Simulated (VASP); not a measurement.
Input of a VASP 6.6.1 run:

INCAR

```
  PREC = Accurate
  ENCUT = 520
  EDIFF = 1E-6
  ISMEAR = 0
  SIGMA = 0.1
  LREAL = False
  LASPH = True
  NELM = 80
  ALGO = Normal
  ISIF = 2
  LWAVE = False
  LCHARG = False
  GGA = PE
  NBANDS = 24
```

Contents of KPOINTS:

```
regular mesh
0
Gamma
  8 8 8
```

POSCAR

```
MnB6
1.0
    2.5417712266     -2.9226113313      0.0000000000
    2.5417712266      2.9226113313      0.0000000000
    0.0000000000      0.0000000000      3.6199658088
Mn B
1 6
Direct
    0.0000000000      0.0000000000      0.0000000000
    0.5000000000      0.0000000000      0.2538392667
    0.0000000000      0.5000000000      0.7461607333
    0.5000000000      0.0000000000      0.7461607333
    0.0000000000      0.5000000000      0.2538392667
    0.8015342534      0.8015342534      0.5000000000
    0.1984657466      0.1984657466      0.5000000000
```

Potentials or basis: VASP PAW PBE potentials, release 64 (Mn_pv, B).

Launch:

```sh
$ cat potpaw_PBE.64/Mn_pv/POTCAR potpaw_PBE.64/B/POTCAR > POTCAR
$ mpirun -np 1 vasp_std > vasp.out
```

(1) Predict the pressure.

(2) Predict the band gap on the k mesh.

## Answers

(1) 0.0 GPa.

(2) zero (an odd number of electrons rules out a gap without spin polarisation).

Caveat: the run has no spin polarisation.

Time and hardware: the PBE single point behind this (7 atoms in its input) took 3.7 min (wall time) on one MPI rank of Intel Xeon 8259CL. The host was shared with other jobs.
